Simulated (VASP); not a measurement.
# Lu2BiN2: relaxation of cell and atoms with PBE+D4

Crystal: Lu2BiN2.

```
N Lu Bi
1.0
     0.00000    3.94426    0.00000
     3.94426    0.00000    0.00000
     1.97213    1.97213   -6.29805
N Lu Bi
2 2 1
Direct
  0.25000 0.75000 0.50000
  0.75000 0.25000 0.50000
  0.34400 0.34400 0.31200
  0.65600 0.65600 0.68800
  0.00000 0.00000 0.00000
```

```
Program                : VASP 6.6.1
Task                   : relaxation of cell and atoms
Functional             : PBE
Dispersion             : D4
Potentials or basis    : VASP PAW PBE potentials, release 64 (N, Lu, Bi_d)
Cutoff                 : 600 eV
k mesh                 : 5 × 5 × 5
Occupations            : tetrahedron
Spin                   : no spin polarisation
Dipole correction      : no
Further INCAR settings : ALGO = Normal; EDIFF = 1e-06; IBRION = 2; EDIFFG = -0.01; NSW = 60; ISIF = 3
```

The relaxed volume is 18.64 Å³/atom and the relaxed cell is a = 4.108 Å, b = 4.108 Å, c = 6.240 Å, α = 70.78°, β = 70.78°, γ = 90.00°. The space group after relaxing (to 0.1 Å) is I4/mmm (No. 139). The energy gained by relaxing is 195.6 meV/atom, the ionic steps are 28 and the pressure after relaxing is 0.0 GPa. The band gap on the k mesh is zero (an odd number of electrons rules out a gap without spin polarisation) and the dispersion energy per atom is -0.305 eV.

Forces on the atoms (eV/Å):
```
N    0.000  0.000  0.000
N    0.000  0.000  0.000
Lu   0.000  0.000 -0.003
Lu   0.000  0.000  0.003
Bi   0.000  0.000  0.000
```

Stress tensor (GPa, compression positive):
```
-0.02  0.00  0.00
 0.00 -0.02  0.00
 0.00  0.00  0.08
```

Step by step:
```tsv
step	energy change (eV)	largest force (eV/Å)	pressure (GPa)	volume (Å³)
1	0.0000	2.2780	-7.23	97.98
2	-0.2350	0.0509	10.28	85.96
3	-0.3645	1.0179	2.75	90.12
4	-0.5415	0.7338	2.39	92.06
5	-0.8047	0.6488	1.71	97.94
6	-0.8022	0.1023	-4.94	103.89
7	-0.8564	0.2560	-1.81	100.90
8	-0.9136	0.3293	-1.12	98.20
9	-0.9215	0.5583	2.62	91.00
10	-0.9533	0.4857	0.57	94.65
11	-0.9538	0.5002	0.91	93.94
12	-0.9496	0.2084	-1.90	94.16
13	-0.9648	0.1722	-0.36	94.05
14	-0.9739	0.1386	0.09	93.27
15	-0.9753	0.0070	0.84	92.21
16	-0.9767	0.0630	0.49	92.65
17	-0.9749	0.1858	-0.77	93.55
18	-0.9775	0.0277	-0.10	92.97
19	-0.9775	0.0146	0.06	92.93
20	-0.9775	0.0191	0.19	92.94
21	-0.9775	0.0242	0.18	92.96
22	-0.9777	0.0222	-0.06	93.29
23	-0.9776	0.0225	-0.19	93.37
24	-0.9777	0.0227	-0.21	93.33
25	-0.9777	0.0225	-0.19	93.31
26	-0.9777	0.0227	-0.18	93.30
27	-0.9773	0.0516	0.31	92.90
28	-0.9778	0.0027	0.01	93.19
```

Final structure:
```
N Lu Bi
1.0
     0.00000    4.10767    0.00000
     4.10767    0.00000    0.00000
     2.05383    2.05383   -5.52297
N Lu Bi
2 2 1
Cartesian
  4.1077 2.0538 -2.7615
  2.0538 4.1077 -2.7615
  2.0538 2.0538 -1.9448
  4.1077 4.1077 -3.5782
  0.0000 0.0000 0.0000
```

Levels at points of the mesh, in eV from the Fermi level:
```csv
k point,band 35,band 36,band 37,band 38,band 39,band 40
"(0.00, 0.00, 0.00)",-1.07,-1.07,0.91,0.91,1.51,1.78
```

It took 75 min on 1 thread of Oxide Virtual Turin-like Processor (shared host), peak memory 0.28 GiB.

Caveat: spin-orbit coupling is left out, which moves the levels of the heavy elements; tetrahedron occupations give inexact forces and stress in metals.
